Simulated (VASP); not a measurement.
# PtSe2 in VASP: single point with PBE+D3(BJ)

Aim: the single point of PtSe2 with PBE+D3(BJ).

Program: VASP 6.6.1. These are calculated values, not measurements. Logs are shortened: lines on timing, memory, paths and dates and some standing lists are left out, and cuts for length are marked.

**1. The cell of the first run**

The cell holds a slab with vacuum, 3 atoms: a = 3.639 Å, b = 3.639 Å, c = 22.220 Å, α = 90.00°, β = 90.00°, γ = 120.00°.

**2. Single point, PBE+D3(BJ)**

INCAR reads:

```
SYSTEM = PtSe2
PREC = Accurate ; ENCUT = 400
EDIFF = 1E-6 ; ISMEAR = 0
SIGMA = 0.04 ; LREAL = .False.
LASPH = .True. ; NELM = 120
ALGO = Normal ; ISIF = 2
LWAVE = .False. ; LCHARG = .False.
LDIPOL = .True. ; IDIPOL = 3
DIPOL = 0.5 0.5 0.405 ; GGA = PE
IVDW = 12 ; NBANDS = 18
GGA_COMPAT = .False. ; NELMDL = -8
```

KPOINTS reads:

```
regular mesh
0
Gamma
  12 12 1
  0 0 0
```

POSCAR reads:

```
PtSe2
1.0
    3.6389080912      0.0000000000      0.0000000000
   -1.8194540456      3.1513868490      0.0000000000
    0.0000000000      0.0000000000     22.2200000000
Se Pt
2 1
Direct
    0.3333333333      0.6666666667      0.3433492044
    0.6666666667      0.3333333333      0.4659365598
    0.0000000000      0.0000000000      0.4051046039
```

Potentials or basis: VASP PAW PBE potentials, release 64 (Se, Pt).

On the command line:

```console
$ cat potpaw_PBE.64/Se/POTCAR potpaw_PBE.64/Pt/POTCAR > POTCAR
$ mpirun -np 1 vasp_std > vasp.out
```

OUTCAR:

```text
SYSTEM = PtSe2
   PREC = Accurate
   ENCUT = 400
   EDIFF = 1E-6
   ISMEAR = 0
   LREAL = .False.
   LASPH = .True.
   NELM = 120
   ISIF = 2
   GGA = PE
   IVDW = 12
   NELMDL = -8
 IVDW          = 12

 ion  position               nearest neighbor table
   1  0.333  0.667  0.343-   3 2.51   3 2.51   3 2.51
   2  0.667  0.333  0.466-   3 2.50   3 2.50   3 2.50
   3  0.000  0.000  0.405-   2 2.50   2 2.50   2 2.50   1 2.51   1 2.51   1 2.51

  LATTYP: Found a hexagonal cell.
 ALAT       =     3.6389080912
 C/A-ratio  =     6.1062273196

  Lattice vectors:

 A1 = (   3.6389080912,   0.0000000000,   0.0000000000)
 A2 = (  -1.8194540456,   3.1513868490,   0.0000000000)
 A3 = (   0.0000000000,   0.0000000000,  22.2200000000)

Analysis of symmetry for initial positions (statically):
=====================================================================
 Subroutine PRICEL returns:
 Original cell was already a primitive cell.

 Routine SETGRP: Setting up the symmetry group for a
 hexagonal supercell.

 Subroutine GETGRP returns: Found  6 space group operations
 (whereof  6 operations were pure point group operations)
 out of a pool of 24 trial point group operations.

The static configuration has the point symmetry C_3v.

Analysis of symmetry for dynamics (positions and initial velocities):
=====================================================================
 Subroutine PRICEL returns:
 Original cell was already a primitive cell.

 Routine SETGRP: Setting up the symmetry group for a
 hexagonal supercell.

 Subroutine GETGRP returns: Found  6 space group operations
 (whereof  6 operations were pure point group operations)
 out of a pool of 24 trial point group operations.

The dynamic configuration has the point symmetry C_3v.

 Subroutine INISYM returns: Found  6 space group operations
 (whereof  6 operations are pure point group operations),
 and found     1 'primitive' translations

----------------------------------------------------------------------------------------

                                     Primitive cell

  volume of cell :     254.8102

  direct lattice vectors                    reciprocal lattice vectors
     3.638908091  0.000000000  0.000000000     0.274807710  0.158660305  0.000000000
    -1.819454046  3.151386849  0.000000000     0.000000000  0.317320611  0.000000000
     0.000000000  0.000000000 22.220000000     0.000000000  0.000000000  0.045004500

  length of vectors
     3.638908091  3.638908091 22.220000000     0.317320611  0.317320611  0.045004500

  position of ions in fractional coordinates (direct lattice)
     0.333333333  0.666666667  0.343349204
     0.666666667  0.333333333  0.465936560
     0.000000000  0.000000000  0.405104604

  ion indices of the primitive-cell ions
   primitive index   ion index
                 1           1
                 2           2
                 3           3

----------------------------------------------------------------------------------------

 KPOINTS: regular mesh

Automatic generation of k-mesh.
 Grid dimensions read from file:
 generate k-points for:   12   12    1

 Generating k-lattice:

  Cartesian coordinates                     Fractional coordinates (reciprocal lattice)
     0.022900643  0.013221692  0.000000000     0.083333333  0.000000000  0.000000000
     0.000000000  0.026443384  0.000000000     0.000000000  0.083333333  0.000000000
     0.000000000  0.000000000  0.045004500     0.000000000  0.000000000  1.000000000

  Length of vectors
     0.026443384  0.026443384  0.045004500

  Shift w.r.t. Gamma in fractional coordinates (k-lattice)
     0.000000000  0.000000000  0.000000000

 Subroutine IBZKPT returns following result:
 ===========================================

 Found     19 irreducible k-points:

 Following reciprocal coordinates:
            Coordinates               Weight
  0.000000  0.000000  0.000000      1.000000
  0.083333  0.000000  0.000000      6.000000
  0.166667 -0.000000  0.000000      6.000000
  0.250000  0.000000  0.000000      6.000000
  0.333333  0.000000  0.000000      6.000000
  0.416667 -0.000000  0.000000      6.000000
[... 11 lines left out ...]
  0.333333  0.250000  0.000000     12.000000
  0.333333  0.333333  0.000000      2.000000
   k-points           NKPTS =     19   k-points in BZ     NKDIM =     19   number of bands    NBANDS=     18
   number of dos      NEDOS =    301   number of ions     NIONS =      3
   total plane-waves  NPLWV =  86400
   dimension x,y,z NGX =    24 NGY =   24 NGZ =  150
   dimension x,y,z NGXF=    48 NGYF=   48 NGZF=  300
   ions per type =               2   1
   NGX,Y,Z   is equivalent  to a cutoff of  10.96, 10.96, 11.22 a.u.
   NGXF,Y,Z  is equivalent  to a cutoff of  21.93, 21.93, 22.45 a.u.
 SYSTEM =  PtSe2
   PREC   = accura    normal or accurate (medium, high low for compatibility)
   ISTART =      0    job   : 0-new  1-cont  2-samecut
   ICHARG =      2    charge: 1-file 2-atom 10-const
   ISPIN  =      1    spin polarized calculation?
   LNONCOLLINEAR =      F non collinear calculations
   LSORBIT =      F    spin-orbit coupling
   LASPH  =      T    aspherical Exc in radial PAW
   ENCUT  =  400.0 eV  29.40 Ry    5.42 a.u.   5.93  5.93 36.24*2*pi/ulx,y,z
   NELM   =    120;   NELMIN=  2; NELMDL= -8     # of ELM steps
   EDIFF  = 0.1E-05   stopping-criterion for ELM
   LREAL  =      F    real-space projection
   EDIFFG = 0.1E-04   stopping-criterion for IOM
   NSW    =      0    number of steps for IOM
   IBRION =     -1    ionic relax: 0-MD 1-quasi-New 2-CG
   NFREE  =      0    steps in history (QN), initial steepest desc. (CG)
   ISIF   =      2    stress and relaxation
   ISYM   =      2    0-nonsym 1-usesym 2-fastsym
   POTIM  = 0.5000    time-step for ionic-motion
   TEBEG  =    0.0;   TEEND  =   0.0 temperature during run
   PSTRESS=    0.0 pullay stress
   NELECT =      22.0000    total number of electrons
   NUPDOWN=      -1.0000    fix difference up-down
   EMIN   =  10.00;   EMAX   =-10.00  energy-range for DOS
   EFERMI =   0.00;   METHOD = LEGACY
   ISMEAR =     0;   SIGMA  =   0.04  broadening in eV -4-tet -1-fermi 0-gaus
   EFERMI_NEDOS =   21; number of points for ismear=-14 and -15
   IALGO  =     38    algorithm
   IMIX   =      4    mixing-type and parameters
     AMIX     =   0.40;   BMIX     =  1.00
     AMIX_MAG =   1.60;   BMIX_MAG =  1.00
  volume/ion in A,a.u.               =      84.94       573.18
  Fermi-wavevector in a.u.,A,eV,Ry     =   0.723564  1.367337  7.123254  0.523544
  Thomas-Fermi vector in A             =   1.813812
   LORBIT       =      0    0 simple, 1 ext, 2 COOP (PROOUT), +10 PAW based schemes
   GGA     = PE    functional components
   LHFCALC =     F    Hartree Fock is set to
   AEXX    =    0.0000 exact exchange contribution
   IVDW    =    12    specifies the selected vdW correction
   LEPSILON=     F    determine dielectric tensor
   LRPA    =     F    only Hartree local field effects (RPA)
 non-spin polarized calculation
 Gauss-broadening in eV      SIGMA  =   0.04
  energy-cutoff  :      400.00
  volume of cell :      254.81
 maximum number of plane-waves:      4680
 NGX is ok and might be reduce to    24
   NGX = 11   NGY = 11   NGZ = 73

 dipolmoment           0.000000      0.000000      0.000165 electrons x Angstroem

 number of electron      22.0000000 magnetization

 dipolmoment           0.000000      0.000000     -0.000176 electrons x Angstroem

 Free energy of the ion-electron system (eV)
  ---------------------------------------------------
  ext. energy  EPLUGINS =         0.00000000
  ---------------------------------------------------
  free energy    TOTEN  =       -14.23373529 eV

  energy without entropy =      -14.23373529  energy(sigma->0) =      -14.23373529

 E-fermi :  -2.6340     XC(G=0):  -3.1239

 val. band max:       -2.8434849341   @ k =   0.0833   0.0000   0.0000
 cond. band min:      -1.5594020359   @ k =   0.2500   0.0000   0.0000
 fundamental gap:      1.2840828982
 Fermi energy:        -2.6340472954

 k-point     1 :       0.0000    0.0000    0.0000
  band No.  band energies     occupation
      1     -17.1232      2.00000
      2     -15.4106      2.00000
      3      -8.3343      2.00000
      4      -8.0571      2.00000
      5      -8.0571      2.00000
      6      -5.9100      2.00000
[... 10 lines left out ...]
     17       2.7191      0.00000
     18       3.5673      0.00000

 k-point     2 :       0.0833    0.0000    0.0000
  band No.  band energies     occupation
      1     -17.0436      2.00000
      2     -15.4080      2.00000
      3      -8.2526      2.00000
      4      -8.0877      2.00000
      5      -8.0130      2.00000
      6      -6.0177      2.00000
[... 10 lines left out ...]
     17       3.1981      0.00000
     18       3.7378      0.00000

 k-point     3 :       0.1667   -0.0000    0.0000
  band No.  band energies     occupation
      1     -16.8150      2.00000
      2     -15.4017      2.00000
      3      -8.1631      2.00000
      4      -7.9960      2.00000
      5      -7.8997      2.00000
      6      -6.4188      2.00000
[... 10 lines left out ...]
     17       3.5749      0.00000
     18       3.9707      0.00000

 k-point     4 :       0.2500    0.0000    0.0000
  band No.  band energies     occupation
      1     -16.4703      2.00000
      2     -15.3950      2.00000
      3      -8.1976      2.00000
      4      -7.7765      2.00000
      5      -7.6897      2.00000
      6      -7.0591      2.00000
[... 10 lines left out ...]
     17       3.7841      0.00000
     18       4.4606      0.00000

 k-point     5 :       0.3333    0.0000    0.0000
  band No.  band energies     occupation
      1     -16.0768      2.00000
      2     -15.3885      2.00000
      3      -8.4664      2.00000
      4      -7.7128      2.00000
      5      -7.7005      2.00000
      6      -7.0302      2.00000
[... 10 lines left out ...]
     17       4.1839      0.00000
     18       4.6035      0.00000

 k-point     6 :       0.4167   -0.0000    0.0000
  band No.  band energies     occupation
      1     -15.7516      2.00000
      2     -15.3752      2.00000
      3      -9.0113      2.00000
      4      -7.7101      2.00000
      5      -7.4566      2.00000
      6      -6.7969      2.00000
[... 10 lines left out ...]
     17       4.6378      0.00000
     18       5.4565      0.00000

 k-point     7 :       0.5000    0.0000    0.0000
  band No.  band energies     occupation
      1     -15.6301      2.00000
      2     -15.3593      2.00000
      3      -9.2461      2.00000
      4      -7.7174      2.00000
      5      -7.1338      2.00000
      6      -6.9278      2.00000
[... 10 lines left out ...]
     17       5.2578      0.00000
     18       5.8069      0.00000

 k-point     8 :       0.0833    0.0833    0.0000
  band No.  band energies     occupation
      1     -16.8894      2.00000
      2     -15.4035      2.00000
      3      -8.1277      2.00000
      4      -8.0970      2.00000
      5      -7.9342      2.00000
      6      -6.1752      2.00000
[... 10 lines left out ...]
     17       3.7896      0.00000
     18       3.9859      0.00000
[... 124 lines left out ...]
     17       4.8398      0.00000
     18       5.0799      0.00000

 k-point    15 :       0.3333    0.1667    0.0000
  band No.  band energies     occupation
      1     -15.6282      2.00000
      2     -15.3781      2.00000
      3      -8.7643      2.00000
      4      -7.9144      2.00000
      5      -7.2716      2.00000
      6      -6.7020      2.00000
[... 10 lines left out ...]
     17       5.2598      0.00000
     18       5.7152      0.00000

 k-point    16 :       0.4167    0.1667    0.0000
  band No.  band energies     occupation
      1     -15.5229      2.00000
      2     -15.3618      2.00000
      3      -8.9515      2.00000
      4      -7.9162      2.00000
      5      -7.1404      2.00000
      6      -6.6645      2.00000
[... 10 lines left out ...]
     17       5.4141      0.00000
     18       5.6587      0.00000

 k-point    17 :       0.2500    0.2500    0.0000
  band No.  band energies     occupation
      1     -15.6276      2.00000
      2     -15.3843      2.00000
      3      -8.5060      2.00000
      4      -7.9321      2.00000
      5      -7.4256      2.00000
      6      -6.8362      2.00000
[... 10 lines left out ...]
     17       5.6295      0.00000
     18       5.7373      0.00000

 k-point    18 :       0.3333    0.2500    0.0000
  band No.  band energies     occupation
      1     -15.4544      2.00000
      2     -15.3690      2.00000
      3      -8.6052      2.00000
      4      -7.9777      2.00000
      5      -7.5605      2.00000
      6      -6.6659      2.00000
[... 10 lines left out ...]
     17       5.7890      0.00000
     18       6.2840      0.00000

 k-point    19 :       0.3333    0.3333    0.0000
  band No.  band energies     occupation
      1     -15.4028      2.00000
      2     -15.3513      2.00000
      3      -8.3237      2.00000
      4      -8.0200      2.00000
      5      -7.9855      2.00000
      6      -6.5424      2.00000
[... 10 lines left out ...]
     17       5.8661      0.00000
     18       6.3299      0.00000

------------------------ aborting loop because EDIFF is reached ----------------------------------------

 vacuum level on the upper side and lower side of the slab       (xc-potential included)        -0.009        -0.006

 Edisp (eV)   -0.92543

 E8    (eV) :    -0.4246

  FORCE on cell =-STRESS in cart. coord.  units (eV):
  Direction    XX          YY          ZZ          XY          YZ          ZX
  --------------------------------------------------------------------------------------
  -------------------------------------------------------------------------------------
  Total       1.28838     1.28838     0.02702     0.00000     0.00000    -0.00000
  in kB       8.10099     8.10099     0.16992     0.00000     0.00000    -0.00000
  external pressure =        5.46 kB  Pullay stress =        0.00 kB

 VOLUME and BASIS-vectors are now :
 -----------------------------------------------------------------------------
  energy-cutoff  :      400.00
  volume of cell :      254.81
      direct lattice vectors                 reciprocal lattice vectors
     3.638908091  0.000000000  0.000000000     0.274807710  0.158660305  0.000000000
    -1.819454046  3.151386849  0.000000000     0.000000000  0.317320611  0.000000000
     0.000000000  0.000000000 22.220000000     0.000000000  0.000000000  0.045004500

 POSITION                                       TOTAL-FORCE (eV/Angst)
 -----------------------------------------------------------------------------------
     -0.00000      2.10092      7.62922        -0.000000      0.000000      0.063399
      1.81945      1.05046     10.35311        -0.000000     -0.000000      0.107422
      0.00000      0.00000      9.00142         0.000000     -0.000000     -0.170821
 -----------------------------------------------------------------------------------
    total drift:                               -0.000000      0.000000      0.000107

  FREE ENERGIE OF THE ION-ELECTRON SYSTEM (eV)
  ---------------------------------------------------
  free  energy   TOTEN  =       -15.1591605061 eV

  energy  without entropy=      -15.1591605061  energy(sigma->0) =      -15.15916051

 vacuum level on the upper side and lower side of the slab         2.631         2.633
```

It took 100 s on 1 thread of Intel Xeon 8481C, shared host; peak memory 0.3 GiB.

What came out:

* Free energy: -15.1592 eV
* Largest force: 0.171 eV/Å
* Band gap on the k mesh: 1.28 eV (least direct gap 1.60 eV)
* Dispersion energy per atom: -0.308 eV

Forces in eV/Å, atoms in the order of the input:
```
Se   0.000  0.000  0.063
Se   0.000  0.000  0.107
Pt   0.000  0.000 -0.171
```

Caveat: spin-orbit coupling is left out, which moves the levels of the heavy elements.
